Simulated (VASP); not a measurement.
Write the native input for VASP 6.6.1 that does the following.

```yaml
Task: relaxation of cell and atoms
Functional: PBE
Dispersion: D3(BJ)
Potentials_or_basis: VASP PAW PBE potentials, release 64 (Ti_sv, O)
Cutoff: 600 eV
k_mesh: 6 × 6 × 6
Occupations: gaussian, width 0.1 eV
Spin: no spin polarisation
Hubbard_terms: Ti d U = 4.0 eV
Dipole_correction: no
Further_INCAR_settings: ALGO = Normal; EDIFF = 1e-07; IBRION = 2; EDIFFG = -0.0325; NSW = 90; ISIF = 3
```

The structure of TiO2 lies in POSCAR:

```
TiO2
1.0
   -1.9209408498      2.0454055511      4.6528690878
    1.9209408498     -2.0454055511      4.6528690878
    1.9209408498      2.0454055511     -4.6528690878
Ti O
2 4
Direct
    0.6168361557      0.1168361557      0.5000000000
    0.8853204206      0.8853204206      0.0000000000
    0.6496404441      0.6496404441      0.0000000000
    0.1072202834      0.1072202834      0.0000000000
    0.4094316091      0.9094316091      0.5000000000
    0.8379300163      0.3379300163      0.5000000000
```

This cell differs from its parent crystal: atoms taken out.

The input as run:

INCAR

```
SYSTEM = TiO2
ALGO = Normal
EDIFF = 1E-7
EDIFFG = -0.0325
ENCUT = 600
GGA = PE
GGA_COMPAT = .FALSE.
IBRION = 2
ISIF = 3
ISMEAR = 0
IVDW = 12
LASPH = .TRUE.
LCHARG = .FALSE.
LDAU = .TRUE.
LDAUJ = 0 0
LDAUL = 2 -1
LDAUPRINT = 1
LDAUTYPE = 2
LDAUU = 4 0
LMAXMIX = 4
LREAL = .FALSE.
LWAVE = .FALSE.
NELM = 200
NELMIN = 4
NSW = 90
PREC = Accurate
SIGMA = 0.1
```

KPOINTS

```
k-points
0
G
  6 6 6
  0 0 0
```

Potentials or basis: VASP PAW PBE potentials, release 64 (Ti_sv, O).

The run is started by

```sh
$ cat potpaw_PBE.64/Ti_sv/POTCAR potpaw_PBE.64/O/POTCAR > POTCAR
$ mpirun -np 1 vasp_std > vasp.out
```

It gave:

The relaxed volume is 11.84 Å³/atom and the relaxed cell is a = 5.526 Å, b = 5.526 Å, c = 5.526 Å, α = 139.31°, β = 139.29°, γ = 58.92°. The space group after relaxing (to 0.1 Å) is I4_1/amd (No. 141), the energy gained by relaxing is 102.1 meV/atom and the ionic steps are 15. The pressure after relaxing is 0.0 GPa, the largest force after relaxing is 0.010 eV/Å and the band gap on the k mesh is 2.59 eV (least direct gap 2.93 eV). The dispersion energy per atom is -0.216 eV.

Caveat: the cell differs from its parent crystal (atoms taken out).

Run time: 27 min on 1 thread of AMD EPYC 9R45 96-Core Processor (Zen 5) (shared host), peak memory 0.38 GiB.
